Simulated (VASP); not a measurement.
# FeO2 (P6/mmm) in VASP: relaxation of cell and atoms with PBE

Aim: the relaxation of cell and atoms of FeO2 with PBE.

Program: VASP 6.6.1. These are calculated values, not measurements. Logs are shortened: lines on timing, memory, paths and dates and some standing lists are left out, and cuts for length are marked.

## 1. The cell of the first run

The structure is hexagonal, space group P6/mmm (No. 191). The conventional cell has a = 3.867 Å, b = 3.867 Å, c = 2.458 Å, α = 90.00°, β = 90.00°, γ = 120.00°. Within 3.2 Å of Fe (site symmetry 6/mmm) lie 2 Fe at 2.46 Å and 12 O at 2.55 Å. Within 3.0 Å of O (site symmetry -6m2) lie 5 O at 2.23 to 2.46 Å and 6 Fe at 2.55 Å.

## 2. Relaxation of cell and atoms, PBE, collinear spin, ferromagnetic start

File INCAR:

```
SYSTEM = FeO2
ALGO = Normal ; EDIFF = 1E-7
EDIFFG = -0.04 ; ENCUT = 600
GGA = PE ; IBRION = 2
ISIF = 3 ; ISMEAR = 0
ISPIN = 2 ; LASPH = .TRUE.
LCHARG = .FALSE. ; LMAXMIX = 4
LORBIT = 11 ; LREAL = .FALSE.
LWAVE = .FALSE. ; MAGMOM = 3.89 0 0
NELM = 150 ; NSW = 90
PREC = Accurate ; SIGMA = 0.1
```

File KPOINTS:

```
k-points
0
G
  6 6 8
  0 0 0
```

File POSCAR:

```
FeO2
1.0
    3.8669903210      0.0000000000      0.0000000000
   -1.9334951605      3.3489118542      0.0000000000
    0.0000000000      0.0000000000      2.4582092058
Fe O
1 2
Direct
    0.0000000000      0.0000000000      0.0000000000
    0.3333333333      0.6666666667      0.5000000000
    0.6666666667      0.3333333333      0.5000000000
```

Potentials or basis: VASP PAW PBE potentials, release 64 (Fe, O).

On the command line:

```console
cat potpaw_PBE.64/Fe/POTCAR potpaw_PBE.64/O/POTCAR > POTCAR
mpirun -np 1 vasp_std > vasp.out
```

OUTCAR:

```text
SYSTEM = FeO2
   EDIFF = 1E-7
   EDIFFG = -0.04
   ENCUT = 600
   GGA = PE
   IBRION = 2
   ISIF = 3
   ISMEAR = 0
   ISPIN = 2
   LASPH = .TRUE.
   LORBIT = 11
   LREAL = .FALSE.
   NELM = 150
   NSW = 90
   PREC = Accurate

 ion  position               nearest neighbor table
   1  0.000  0.000  0.000-
   2  0.333  0.667  0.500-
   3  0.667  0.333  0.500-

  LATTYP: Found a hexagonal cell.
 ALAT       =     3.8669903210
 C/A-ratio  =     0.6356905505

  Lattice vectors:

 A1 = (   3.8669903210,   0.0000000000,   0.0000000000)
 A2 = (  -1.9334951605,   3.3489118542,   0.0000000000)
 A3 = (   0.0000000000,   0.0000000000,   2.4582092058)

Analysis of symmetry for initial positions (statically):
=====================================================================
 Subroutine PRICEL returns:
 Original cell was already a primitive cell.

 Routine SETGRP: Setting up the symmetry group for a
 hexagonal supercell.

 Subroutine GETGRP returns: Found 24 space group operations
 (whereof 24 operations were pure point group operations)
 out of a pool of 24 trial point group operations.

The static configuration has the point symmetry D_6h.

Analysis of symmetry for dynamics (positions and initial velocities):
=====================================================================
 Subroutine PRICEL returns:
 Original cell was already a primitive cell.

 Routine SETGRP: Setting up the symmetry group for a
 hexagonal supercell.

 Subroutine GETGRP returns: Found 24 space group operations
 (whereof 24 operations were pure point group operations)
 out of a pool of 24 trial point group operations.

The dynamic configuration has the point symmetry D_6h.

Analysis of structural, dynamic, and magnetic symmetry:
=====================================================================
 Subroutine PRICEL returns:
 Original cell was already a primitive cell.

 Routine SETGRP: Setting up the symmetry group for a
 hexagonal supercell.

 Subroutine GETGRP returns: Found 24 space group operations
 (whereof 24 operations were pure point group operations)
 out of a pool of 24 trial point group operations.

The overall configuration has the point symmetry D_6h.

 Subroutine INISYM returns: Found 24 space group operations
 (whereof 24 operations are pure point group operations),
 and found     1 'primitive' translations

----------------------------------------------------------------------------------------

[... 95 lines left out ...]
   LREAL  =      F    real-space projection
   EDIFFG = -.4E-01   stopping-criterion for IOM
   NSW    =     90    number of steps for IOM
   IBRION =      2    ionic relax: 0-MD 1-quasi-New 2-CG
   NFREE  =      1    steps in history (QN), initial steepest desc. (CG)
   ISIF   =      3    stress and relaxation
   ISYM   =      2    0-nonsym 1-usesym 2-fastsym
   POTIM  = 0.5000    time-step for ionic-motion
   TEBEG  =    0.0;   TEEND  =   0.0 temperature during run
   PSTRESS=    0.0 pullay stress
   NELECT =      20.0000    total number of electrons
   NUPDOWN=      -1.0000    fix difference up-down
   EMIN   =  10.00;   EMAX   =-10.00  energy-range for DOS
   EFERMI =   0.00;   METHOD = LEGACY
   ISMEAR =     0;   SIGMA  =   0.10  broadening in eV -4-tet -1-fermi 0-gaus
   EFERMI_NEDOS =   21; number of points for ismear=-14 and -15
   IALGO  =     38    algorithm
   IMIX   =      4    mixing-type and parameters
     AMIX     =   0.40;   BMIX     =  1.00
     AMIX_MAG =   1.60;   BMIX_MAG =  1.00
  volume/ion in A,a.u.               =      10.61        71.61
  Fermi-wavevector in a.u.,A,eV,Ry     =   1.402124  2.649629 26.748380  1.965950
  Thomas-Fermi vector in A             =   2.524917
   LORBIT       =     11    0 simple, 1 ext, 2 COOP (PROOUT), +10 PAW based schemes
   GGA     = PE    functional components
   LHFCALC =     F    Hartree Fock is set to
   AEXX    =    0.0000 exact exchange contribution
   IVDW    =     0    specifies the selected vdW correction
   LEPSILON=     F    determine dielectric tensor
   LRPA    =     F    only Hartree local field effects (RPA)
 conjugate gradient relaxation of ions
 spin polarized calculation
 Gauss-broadening in eV      SIGMA  =   0.10
  energy-cutoff  :      600.00
  volume of cell :       31.83
 maximum number of plane-waves:      1102
 NGX is ok and might be reduce to    32
   NGX = 15   NGY = 15   NGZ =  9

--------------------------------------- Ionic step        1  -------------------------------------------

 number of electron      20.0000003 magnetization       3.7017644

 Free energy of the ion-electron system (eV)
  ---------------------------------------------------
  ext. energy  EPLUGINS =         0.00000000
  ---------------------------------------------------
  free energy    TOTEN  =       -16.28098759 eV

  energy without entropy =      -16.27180325  energy(sigma->0) =      -16.27639542

 E-fermi :   2.9278     XC(G=0): -11.4904

 val. band max:        2.8569208779   @ k =   0.1667   0.1667   0.1250
 cond. band min:       2.9311383805   @ k =   0.3333   0.0000   0.1250
 fundamental gap:      0.0742175026
 Fermi energy:         2.9277553428

 spin component 1

 k-point     1 :       0.0000    0.0000    0.0000
  band No.  band energies     occupation
      1     -16.0910      1.00000
      2     -12.9153      1.00000
      3      -2.4731      1.00000
      4      -2.4731      1.00000
      5      -1.5107      1.00000
      6       0.3150      1.00000
[... 1128 lines left out ...]
--------------------------------------- Ionic step        7  -------------------------------------------

 number of electron      20.0000006 magnetization       4.0949445

 Free energy of the ion-electron system (eV)
  ---------------------------------------------------
  ext. energy  EPLUGINS =         0.00000000
  ---------------------------------------------------
  free energy    TOTEN  =       -17.02129383 eV

  energy without entropy =      -17.01044004  energy(sigma->0) =      -17.01586694

 E-fermi :   4.6353     XC(G=0): -12.2379

 val. band max:        4.6123214561   @ k =   0.3333   0.0000   0.5000
 cond. band min:       4.6388926334   @ k =   0.0000   0.0000   0.0000
 fundamental gap:      0.0265711773
 Fermi energy:         4.6353305003

 spin component 1

 k-point     1 :       0.0000    0.0000    0.0000
  band No.  band energies     occupation
      1     -16.0552      1.00000
      2     -10.8199      1.00000
      3      -1.6883      1.00000
      4      -1.6883      1.00000
      5       0.3349      1.00000
      6       1.7662      1.00000
[... 937 lines left out ...]
  FREE ENERGIE OF THE ION-ELECTRON SYSTEM (eV)
  ---------------------------------------------------
  free  energy   TOTEN  =       -17.0212938290 eV

  energy  without entropy=      -17.0104400424  energy(sigma->0) =      -17.01586694

 reached required accuracy - stopping structural energy minimisation

 total charge

# of ion       s       p       d       tot
------------------------------------------
    1        0.248   0.274   5.950   6.472
    2        1.630   3.179   0.000   4.809
    3        1.630   3.179   0.000   4.809
--------------------------------------------------
tot          3.509   6.631   5.950  16.090

 magnetization (x)

# of ion       s       p       d       tot
------------------------------------------
    1        0.018   0.013   3.570   3.601
    2        0.010   0.187   0.000   0.197
    3        0.010   0.187   0.000   0.197
--------------------------------------------------
tot          0.037   0.387   3.570   3.994
```

It took 3 min on 1 thread of Intel Xeon Platinum 8375C at 2.90GHz (Ice Lake), shared host; peak memory 0.2 GiB.

What came out:

* Free energy: -17.0213 eV
* Relaxed volume: 9.21 Å³/atom
* Relaxed cell: a = 3.498 Å, b = 3.498 Å, c = 2.607 Å, α = 90.00°, β = 90.00°, γ = 120.00°
* Space group after relaxing (to 0.1 Å): P6/mmm (No. 191)
* Energy gained by relaxing: 246.8 meV/atom
* Ionic steps: 7
* Pressure after relaxing: -0.1 GPa
* Net moment: 4.09 μB per cell
* Site moments: Fe +3.60; O +0.20 μB
* Valence electrons inside the program's atomic spheres: Fe 6.47; O 4.81

Stress tensor (GPa, compression positive):
```
-0.01  0.00  0.00
 0.00 -0.01  0.00
 0.00  0.00 -0.13
```

Step by step:
```csv
step,energy change (eV),largest force (eV/Å),pressure (GPa),volume (Å³)
1,0.0000,0.0000,-18.53,31.83
2,-0.6859,0.0000,6.79,26.39
3,-0.6864,0.0000,5.90,26.50
4,-0.7384,0.0000,1.96,27.30
5,-0.7386,0.0000,1.71,27.36
6,-0.7400,0.0000,-0.79,27.74
7,-0.7403,0.0000,-0.05,27.62
```

Final structure:
```
CELL_PARAMETERS angstrom
3.49757 0.00000 0.00000
-1.74878 3.02898 0.00000
0.00000 0.00000 2.60703
ATOMIC_POSITIONS crystal
Fe 0.00000 0.00000 0.00000
O 0.33333 0.66667 0.50000
O 0.66667 0.33333 0.50000
```

Levels at points of the mesh, in eV from the Fermi level:
Spin up:
| k point | band 9 | band 10 | band 11 | band 12 | band 13 | band 14 | band 15 | band 16 |
| --- | --- | --- | --- | --- | --- | --- | --- | --- |
| (0.00, 0.00, 0.00) | -1.92 | -1.92 | -1.38 | -1.38 | 0.00 | 2.37 | 13.37 | 13.37 |
| (0.50, 0.00, 0.00) | -2.90 | -0.89 | -0.72 | -0.66 | 1.19 | 5.74 | 8.98 | 13.22 |
| (0.00, 0.00, 0.50) | -3.51 | -2.15 | -1.62 | 0.82 | 0.82 | 6.70 | 9.90 | 14.23 |
| (0.50, 0.00, 0.50) | -2.35 | -1.94 | -1.31 | 0.03 | 0.94 | 6.97 | 8.25 | 10.03 |
Spin down:
| k point | band 4 | band 5 | band 6 | band 7 | band 8 | band 9 | band 10 | band 11 | band 12 | band 13 |
| --- | --- | --- | --- | --- | --- | --- | --- | --- | --- | --- |
| (0.00, 0.00, 0.00) | -5.58 | -1.94 | -1.72 | -1.10 | -1.10 | 0.67 | 1.08 | 1.08 | 1.31 | 1.31 |
| (0.50, 0.00, 0.00) | -5.78 | -1.80 | -1.02 | -0.65 | -0.44 | -0.25 | 0.48 | 1.03 | 1.99 | 2.32 |
| (0.00, 0.00, 0.50) | -4.32 | -4.32 | -2.41 | -2.41 | -1.58 | 0.10 | 0.10 | 1.56 | 2.56 | 2.56 |
| (0.50, 0.00, 0.50) | -5.05 | -4.34 | -4.26 | -0.80 | 0.63 | 1.00 | 1.19 | 1.25 | 1.32 | 1.71 |

Caveat: a cell with one magnetic atom can't hold antiferromagnetic order, which such compounds often take; semilocal functionals often make such compounds metallic where correlation or magnetic order opens a gap, which also shifts bond lengths. With open d or f shells a metallic result of PBE can be an artefact of self-interaction; +U or a hybrid may open a gap.
